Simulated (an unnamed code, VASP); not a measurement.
PtSe2: VASP beside the unnamed code

The input INCAR:

```
PREC     = Accurate       # precision mode
ENCUT    = 520            # plane-wave cutoff, eV
EDIFF    = 1E-6           # SCF threshold, eV
ISMEAR   = 0              # smearing method
SIGMA    = 0.15           # smearing width, eV
LREAL    = F              # projectors in reciprocal space
LASPH    = T              # aspherical terms in the spheres
NELM     = 60             # most SCF steps
ALGO     = Fast           # electronic algorithm
ISIF     = 2              # what is computed and relaxed
LWAVE    = F              # write WAVECAR
LCHARG   = F              # write CHGCAR
GGA      = PS             # functional
NBANDS   = 18             # bands
```

Contents of KPOINTS:

```
regular mesh
0
Gamma
  12 12 10
```

POSCAR

```
PtSe2
1.0
    3.7240006046      0.0000000000      0.0000000000
   -1.8620003023      3.1767029404      0.0000000000
    0.0000000000      0.0000000000      5.0620000000
Pt Se
1 2
Direct
    0.0000000000      0.0000000000      0.0000000000
    0.3333333333      0.6666666667      0.2500000000
    0.6666666667      0.3333333333      0.7500000000
```

Input for the unnamed code:

```yaml
crystal:
  lattice:
    - [3.7240006046, 0.0, 0.0]
    - [-1.8620003023, 3.1767029404, 0.0]
    - [0.0, 0.0, 5.062]
  atoms:
    - { symbol: Pt, position: [0.0, 0.0, 0.0] }
    - { symbol: Se, position: [0.3333333333, 0.6666666667, 0.25] }
    - { symbol: Se, position: [0.6666666667, 0.3333333333, 0.75] }
basis:
  ecutwfc: 420
kpoints:
  mp_grid: { grid: [12, 12, 10] }
hamiltonian:
  xc: pbesol
scf:
  occupations: { method: gaussian, width: 0.15 }
output:
  forces: true
  stress: true
  eigenvalues: true
```

Change from the starting cell: strain -0.0150 x Voigt [0, 1, 0, 0, 0, 0], atoms carried along.

Alike in both runs: task single point; functional PBEsol; k mesh 12 × 12 × 10; occupations gaussian, width 0.15 eV; no spin polarisation.

```csv
,VASP,unnamed code
version,VASP 6.6.1,unnamed code
potentials or method,"VASP PAW PBE potentials, release 64 (Pt, Se)","scalar-relativistic, plane waves, PAW"
plane-wave cutoff (eV),520,420
valence electrons in the cell,22,50
```

```tsv
	VASP	unnamed code	unnamed code less VASP
gap on the k mesh at the Fermi level (eV)	none	none	-
pressure (GPa)	4.7	4.6	-0.15
traceless stress, the component that is largest in VASP (GPa)	2.14	2.13	-0.019
rms of the force components (eV/Å)	0.246	0.237	-0.0084
```

VASP's potentials were made for PBE, not for PBEsol. Atom by atom the forces differ by 0.008 eV/Å (rms over components). A gap of «none» marks a metal or a gap that the smearing closes. The functional is the same, so the differences come from potentials, cutoffs and numerics. VASP's potentials hold 22 valence electrons a cell and the unnamed code's 50, so a difference there can come from the potentials and not from the codes.

Spin-orbit coupling is off throughout.

Run times:

|  | VASP | unnamed code |
| --- | --- | --- |
| wall time | not given | 24 s |
| run on | 1 core | 1 thread |
| processor | virtual AMD Turin | Intel Xeon at 2.7 GHz |
| launch command | `mpirun -np 1 vasp_std > vasp.out` | `dft run input.yaml --threads 1 --pin off --max-ram 2560MiB --backend cpu --events-out ev --progress --plain --runs-dir out` |

Each run was timed once on a shared host, so it is rough. A time includes anything else that the run computed. The unnamed code was a development build. These times show the scale of the cost.
